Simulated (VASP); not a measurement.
SrMg2O3, 6 atoms in the cell. Symmetry: I4/mmm, No. 139, tetragonal system. Conventional cell: a = 3.428 Å, b = 3.428 Å, c = 13.936 Å, α = 90.00°, β = 90.00°, γ = 90.00°. Mg (site symmetry 4mm) has 6 O at 2.04 to 2.44 Å within 2.7 Å. Within 2.7 Å of O (site symmetry 4mm) lie 5 Mg at 2.04 to 2.42 Å and 1 Sr at 2.49 Å. O (site symmetry 4/mmm) has 4 Sr at 2.42 Å and 2 Mg at 2.44 Å within 3.2 Å. Within 3.2 Å of Sr (site symmetry 4/mmm) lie 6 O at 2.42 to 2.49 Å. 

- Program: VASP 6.6.1
- Task: single point
- Functional: PBE
- Potentials or basis: VASP PAW PBE potentials, release 64 (Mg, O, Sr_sv)
- Cutoff: 520 eV
- k mesh: 8 × 8 × 8
- Occupations: gaussian, width 0.01 eV
- Spin: no spin polarisation
- Dipole correction: no
- Further INCAR settings: ALGO = Normal; EDIFF = 1e-07; NBANDS = 25

Potentials or basis: VASP PAW PBE potentials, release 64 (Mg, O, Sr_sv).

Command:

```console
$ cat potpaw_PBE.64/Mg/POTCAR potpaw_PBE.64/O/POTCAR potpaw_PBE.64/Sr_sv/POTCAR > POTCAR
$ mpirun -np 1 vasp_std > vasp.out
```

Hardware: 1 thread of Intel(R) Xeon(R) Platinum 8488C (Sapphire Rapids) (shared host).

Estimate the wall time of this run.

Run time: 5.5 min on 1 thread of Intel(R) Xeon(R) Platinum 8488C (Sapphire Rapids), on a shared host, peak memory 0.48 GiB. Counts: scf iterations 17, k points 59.
